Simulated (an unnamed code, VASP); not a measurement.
# Two plane-wave programs on Os2C

```xyz
3
Lattice="4.1470 0.0000 0.0000 -2.0735 3.5914 0.0000 0.0000 0.0000 2.6769" Properties=species:S:1:pos:R:3 pbc="T T T"
Os    0.0000    2.3943    1.3384
Os    2.0735    1.1971    1.3384
C     0.0000    0.0000    0.0000
```

Alike in both runs: functional r2SCAN; k mesh 6 × 6 × 6; occupations gaussian, width 0.1 eV; no spin polarisation.

The unnamed code relaxed the structure, and its values are those at the end. VASP's run is a single point on that final structure, the one shown.

|  | VASP | unnamed code |
| --- | --- | --- |
| version | VASP 6.6.1 | unnamed code |
| potentials or method | VASP PAW PBE potentials, release 64 (Os, C) | scalar-relativistic, plane waves, PAW |
| plane-wave cutoff (eV) | 520 | 500 |
| valence electrons in the cell | 20 | 36 |

```tsv
	VASP	unnamed code	unnamed code less VASP
gap on the k mesh at the Fermi level (eV)	none	none	-
pressure (GPa)	0.3	0.0	-0.31
```

VASP's potentials were made for PBE, not for r2SCAN. A gap of «none» marks a metal or a gap that the smearing closes. VASP's potentials hold 20 valence electrons a cell and the unnamed code's 36, so a difference there can come from the potentials and not from the codes.

The k mesh is coarse, so the values compare programs but aren't converged. Spin-orbit coupling is off throughout.

Time and hardware:

- unnamed code: 27 s of wall time on 1 thread of an Intel Xeon 6975P-C (Granite Rapids), started by `dft run input.yaml --threads 1 --pin off --max-ram 2560MiB --backend cpu --events-out ev --progress --plain --runs-dir out`.

Each time is that of a single run on a shared host, so it is rough. The unnamed code's time covers its whole relaxation, of 15 steps. The unnamed code was a development build. These times show the scale of the cost.
